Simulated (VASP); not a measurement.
The system is SiC.

```
Si C
1.0
     3.08658    0.00000    0.00000
    -1.54329    2.67306    0.00000
     0.00000    0.00000    5.00026
Si C
2 2
Direct
  0.33333 0.66667 0.00000
  0.66667 0.33333 0.50000
  0.33333 0.66667 0.37800
  0.66667 0.33333 0.87800
```

- Program: VASP 6.6.1
- Task: relaxation of cell and atoms
- Functional: LDA
- Potentials or basis: VASP PAW LDA potentials, release 64 (Si, C)
- Cutoff: 600 eV
- k mesh: 12 × 12 × 6
- Occupations: gaussian, width 0.02 eV
- Spin: no spin polarisation

At the start: pressure -3.5 GPa; volume 10.31 Å³/atom.

Task: How do energy, volume and symmetry change on relaxing?

Result: Over 7 steps the energy falls by 3.6 meV/atom and the volume is 10.16 Å³/atom (-1.5 %); space group P6_3mc (No. 186, to 0.1 Å) before and after.

Step by step:
```
step  energy change (eV)  largest force (eV/Å)  pressure (GPa)  volume (Å³)
   1              0.0000                0.0681           -3.48        41.26
   2             -0.0030                0.1508            4.13        39.93
   3             -0.0134                0.1071            0.44        40.54
   4             -0.0144                0.0398           -0.02        40.63
   5             -0.0145                0.0100            0.07        40.61
   6             -0.0145                0.0090           -0.07        40.63
   7             -0.0145                0.0001            0.00        40.62
```

Final structure:
```yaml
crystal:
  lattice:
    - [3.05741, 0.00000, 0.00000]
    - [-1.52870, 2.64779, 0.00000]
    - [0.00000, 0.00000, 5.01792]
  atoms:
    - { symbol: Si, position: [0.33333, 0.66667, 0.00110] }
    - { symbol: Si, position: [0.66667, 0.33333, 0.50110] }
    - { symbol: C, position: [0.33333, 0.66667, 0.37690] }
    - { symbol: C, position: [0.66667, 0.33333, 0.87690] }
```

Timing: the LDA cell relaxation behind this (4 atoms in its input) needed 3.8 min of wall time on one MPI rank of Intel Xeon 8481C. Launch command: `mpirun -np 1 vasp_std > vasp.out`. The host was shared with other jobs, which can slow a run.
